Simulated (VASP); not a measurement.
# WS2 (v_ha.a) in VASP: single point with PBEsol+D4

Aim: the single point of WS2 (v_ha.a) with PBEsol+D4.

Program: VASP 6.6.1. These are calculated values, not measurements. Logs are shortened: lines on timing, memory, paths and dates and some standing lists are left out, and cuts for length are marked.

### 1 The cell of the first run

The cell holds a slab with vacuum, 3 atoms: a = 3.131 Å, b = 3.131 Å, c = 24.540 Å, α = 90.00°, β = 90.00°, γ = 120.00°.

### 2 Single point, PBEsol+D4

INCAR reads:

```
SYSTEM = WS2
  PREC = Accurate
  ENCUT = 400
  EDIFF = 1E-6
  ISMEAR = 0
  SIGMA = 0.04
  LREAL = .False.
  LASPH = .True.
  NELM = 120
  ALGO = Normal
  ISIF = 2
  LWAVE = .False.
  LCHARG = .False.
  LDIPOL = .True.
  IDIPOL = 3
  DIPOL = 0.5 0.5 0.376
  GGA = PS
  IVDW = 13
  NBANDS = 20
  GGA_COMPAT = .False.
  NELMDL = -8
```

KPOINTS reads:

```
Automatic mesh
0
Gamma
  12 12 1
  0 0 0
```

POSCAR reads:

```
WS2
1.0
    3.1307378297      0.0000000000      0.0000000000
   -1.5653689148      2.7112984931      0.0000000000
    0.0000000000      0.0000000000     24.5400000000
S W
2 1
Direct
    0.6666666667      0.3333333333      0.3118266240
    0.6666666667      0.3333333333      0.4397872847
    0.3333333333      0.6666666667      0.3757996393
```

Potentials or basis: VASP PAW PBE potentials, release 64 (S, W_sv).

The run is started by

```console
cat potpaw_PBE.64/S/POTCAR potpaw_PBE.64/W_sv/POTCAR > POTCAR
mpirun -np 1 vasp_std > vasp.out
```

OUTCAR:

```text
SYSTEM = WS2
   PREC = Accurate
   ENCUT = 400
   EDIFF = 1E-6
   ISMEAR = 0
   LREAL = .False.
   LASPH = .True.
   NELM = 120
   ISIF = 2
   GGA = PS
   IVDW = 13
   NELMDL = -8

 ion  position               nearest neighbor table
   1  0.667  0.333  0.312-   3 2.39   3 2.39   3 2.39
   2  0.667  0.333  0.440-   3 2.39   3 2.39   3 2.39
   3  0.333  0.667  0.376-   1 2.39   1 2.39   1 2.39   2 2.39   2 2.39   2 2.39

  LATTYP: Found a hexagonal cell.
 ALAT       =     3.1307378297
 C/A-ratio  =     7.8384078562

  Lattice vectors:

 A1 = (   3.1307378297,   0.0000000000,   0.0000000000)
 A2 = (  -1.5653689148,   2.7112984931,   0.0000000000)
 A3 = (   0.0000000000,   0.0000000000,  24.5400000000)

Analysis of symmetry for initial positions (statically):
=====================================================================
 Subroutine PRICEL returns:
 Original cell was already a primitive cell.

 Routine SETGRP: Setting up the symmetry group for a
 hexagonal supercell.

 Subroutine GETGRP returns: Found  6 space group operations
 (whereof  6 operations were pure point group operations)
 out of a pool of 24 trial point group operations.

The static configuration has the point symmetry C_3v.

Analysis of symmetry for dynamics (positions and initial velocities):
=====================================================================
 Subroutine PRICEL returns:
 Original cell was already a primitive cell.

 Routine SETGRP: Setting up the symmetry group for a
 hexagonal supercell.

 Subroutine GETGRP returns: Found  6 space group operations
 (whereof  6 operations were pure point group operations)
 out of a pool of 24 trial point group operations.

The dynamic configuration has the point symmetry C_3v.

 Subroutine INISYM returns: Found  6 space group operations
 (whereof  6 operations are pure point group operations),
 and found     1 'primitive' translations

----------------------------------------------------------------------------------------

                                     Primitive cell

  volume of cell :     208.3045
[... 83 lines left out ...]
   ENCUT  =  400.0 eV  29.40 Ry    5.42 a.u.   5.11  5.11 40.02*2*pi/ulx,y,z
   NELM   =    120;   NELMIN=  2; NELMDL= -8     # of ELM steps
   EDIFF  = 0.1E-05   stopping-criterion for ELM
   LREAL  =      F    real-space projection
   EDIFFG = 0.1E-04   stopping-criterion for IOM
   NSW    =      0    number of steps for IOM
   IBRION =     -1    ionic relax: 0-MD 1-quasi-New 2-CG
   NFREE  =      0    steps in history (QN), initial steepest desc. (CG)
   ISIF   =      2    stress and relaxation
   ISYM   =      2    0-nonsym 1-usesym 2-fastsym
   POTIM  = 0.5000    time-step for ionic-motion
   TEBEG  =    0.0;   TEEND  =   0.0 temperature during run
   PSTRESS=    0.0 pullay stress
   NELECT =      26.0000    total number of electrons
   NUPDOWN=      -1.0000    fix difference up-down
   EMIN   =  10.00;   EMAX   =-10.00  energy-range for DOS
   EFERMI =   0.00;   METHOD = LEGACY
   ISMEAR =     0;   SIGMA  =   0.04  broadening in eV -4-tet -1-fermi 0-gaus
   EFERMI_NEDOS =   21; number of points for ismear=-14 and -15
   IALGO  =     38    algorithm
   IMIX   =      4    mixing-type and parameters
     AMIX     =   0.40;   BMIX     =  1.00
     AMIX_MAG =   1.60;   BMIX_MAG =  1.00
  volume/ion in A,a.u.               =      69.43       468.57
  Fermi-wavevector in a.u.,A,eV,Ry     =   0.818150  1.546080  9.107330  0.669370
  Thomas-Fermi vector in A             =   1.928726
   LORBIT       =      0    0 simple, 1 ext, 2 COOP (PROOUT), +10 PAW based schemes
   GGA     = PS    functional components
   LHFCALC =     F    Hartree Fock is set to
   AEXX    =    0.0000 exact exchange contribution
   IVDW    =    13    specifies the selected vdW correction
   LEPSILON=     F    determine dielectric tensor
   LRPA    =     F    only Hartree local field effects (RPA)
 non-spin polarized calculation
 Gauss-broadening in eV      SIGMA  =   0.04
  energy-cutoff  :      400.00
  volume of cell :      208.30
 maximum number of plane-waves:      3809
   NGX = 11   NGY = 11   NGZ = 81

 dipolmoment           0.000000      0.000000      0.000002 electrons x Angstroem

 number of electron      26.0000003 magnetization

 dipolmoment           0.000000      0.000000     -0.000009 electrons x Angstroem

 Free energy of the ion-electron system (eV)
  ---------------------------------------------------
  ext. energy  EPLUGINS =         0.00000000
  ---------------------------------------------------
  free energy    TOTEN  =       -25.24482762 eV

  energy without entropy =      -25.24482762  energy(sigma->0) =      -25.24482762

 E-fermi :  -2.3264     XC(G=0):  -3.2143

 val. band max:       -2.5128128948   @ k =   0.3333   0.3333   0.0000
 cond. band min:      -0.5092701268   @ k =   0.1667   0.1667   0.0000
 fundamental gap:      2.0035427680
 Fermi energy:        -2.3264353359

 k-point     1 :       0.0000    0.0000    0.0000
  band No.  band energies     occupation
      1     -76.3992      2.00000
      2     -40.6904      2.00000
      3     -40.4777      2.00000
      4     -40.4777      2.00000
      5     -17.4605      2.00000
      6     -15.7641      2.00000
[... 426 lines left out ...]
     19       4.7306      0.00000
     20       6.8676      0.00000

------------------------ aborting loop because EDIFF is reached ----------------------------------------

 vacuum level on the upper side and lower side of the slab       (xc-potential included)        -0.008        -0.008

  DFT-D4 for vdW energy calculation

  Edisp (eV):   -0.52525

  FORCE on cell =-STRESS in cart. coord.  units (eV):
  Direction    XX          YY          ZZ          XY          YZ          ZX
  --------------------------------------------------------------------------------------
  -------------------------------------------------------------------------------------
  Total       0.04228     0.04228     0.05799     0.00000    -0.00000    -0.00000
  in kB       0.32521     0.32521     0.44600     0.00000    -0.00000    -0.00000
  external pressure =        0.37 kB  Pullay stress =        0.00 kB

 VOLUME and BASIS-vectors are now :
 -----------------------------------------------------------------------------
  energy-cutoff  :      400.00
  volume of cell :      208.30
      direct lattice vectors                 reciprocal lattice vectors
     3.130737830  0.000000000  0.000000000     0.319413523  0.184413484  0.000000000
    -1.565368915  2.711298493  0.000000000     0.000000000  0.368826967  0.000000000
     0.000000000  0.000000000 24.540000000     0.000000000  0.000000000  0.040749796

 POSITION                                       TOTAL-FORCE (eV/Angst)
 -----------------------------------------------------------------------------------
      1.56537      0.90377      7.65223         0.000000     -0.000000     -0.027280
      1.56537      0.90377     10.79238         0.000000     -0.000000      0.021474
     -0.00000      1.80753      9.22212        -0.000000      0.000000      0.005807
 -----------------------------------------------------------------------------------
    total drift:                                0.000001     -0.000000      0.000656

  FREE ENERGIE OF THE ION-ELECTRON SYSTEM (eV)
  ---------------------------------------------------
  free  energy   TOTEN  =       -25.7700727187 eV

  energy  without entropy=      -25.7700727187  energy(sigma->0) =      -25.77007272

 vacuum level on the upper side and lower side of the slab         3.167         3.167
```

OSZICAR:

```text
N       E                     dE             d eps       ncg     rms          rms(c)
DAV:   1     0.162337468202E+03    0.16234E+03   -0.12272E+04   912   0.838E+02
DAV:   2    -0.127778075529E+02   -0.17512E+03   -0.17152E+03  1056   0.218E+02
DAV:   3    -0.263117860550E+02   -0.13534E+02   -0.13473E+02  1048   0.620E+01
[... 17 lines left out ...]
DAV:  21    -0.252448061892E+02   -0.27173E-04   -0.16461E-06   840   0.559E-03    0.759E-03
DAV:  22    -0.252448169948E+02   -0.10806E-04   -0.30731E-07   748   0.247E-03    0.301E-03
DAV:  23    -0.252448257285E+02   -0.87337E-05   -0.40373E-07   732   0.215E-03    0.350E-03
DAV:  24    -0.252448271054E+02   -0.13769E-05   -0.57393E-08   664   0.123E-03    0.238E-03
DAV:  25    -0.252448276187E+02   -0.51325E-06   -0.22212E-08   528   0.733E-04
   1 F= -.25770073E+02 E0= -.25770073E+02  d E =-.116804E-12
```

stdout:

```text
POSCAR found type information on POSCAR S W
 POSCAR found :  2 types and       3 ions
 scaLAPACK will be used
 -----------------------------------------------------------------------------
|                                                                             |
|                                                                             |
|     You enforced a specific xc type in the INCAR file but a different       |
|     I HOPE YOU KNOW WHAT YOU ARE DOING!                                     |
|                                                                             |
 -----------------------------------------------------------------------------

 LDA part: xc-table for (Slater+PW92), standard interpolation
 POSCAR, INCAR and KPOINTS ok, starting setup
 FFT: planning ... GRIDC
 FFT: planning ... GRID_SOFT
 FFT: planning ... GRID
 WAVECAR not read
 entering main loop
```

Run time: 87 s. Hardware: 1 thread of AMD EPYC 7R43 (Zen 3), shared host; peak memory 0.22 GiB.

Results:

```
Free energy                : -25.7701 eV
Largest force              : 0.027 eV/Å
Band gap on the k mesh     : 2.00 eV, indirect (the least direct gap lies 3.0 meV higher)
Dispersion energy per atom : -0.175 eV
```

Forces in eV/Å, atoms in the order of the input:
```
S    0.000  0.000 -0.027
S    0.000  0.000  0.021
W    0.000  0.000  0.006
```

Levels at points of the mesh, in eV from the valence-band top:
```csv
k point,band 10,band 11,band 12,band 13,band 14,band 15,band 16,band 17
"(0.00, 0.00, 0.00)",-2.25,-1.54,-1.54,-0.19,3.03,3.03,3.19,3.19
"(0.50, 0.00, 0.00)",-3.44,-2.24,-1.15,-0.98,3.08,3.47,4.10,4.89
```

Caveat: the PAW data sets were made with another functional, which shifts forces and pressure a little; spin-orbit coupling is left out, which moves the levels of the heavy elements.
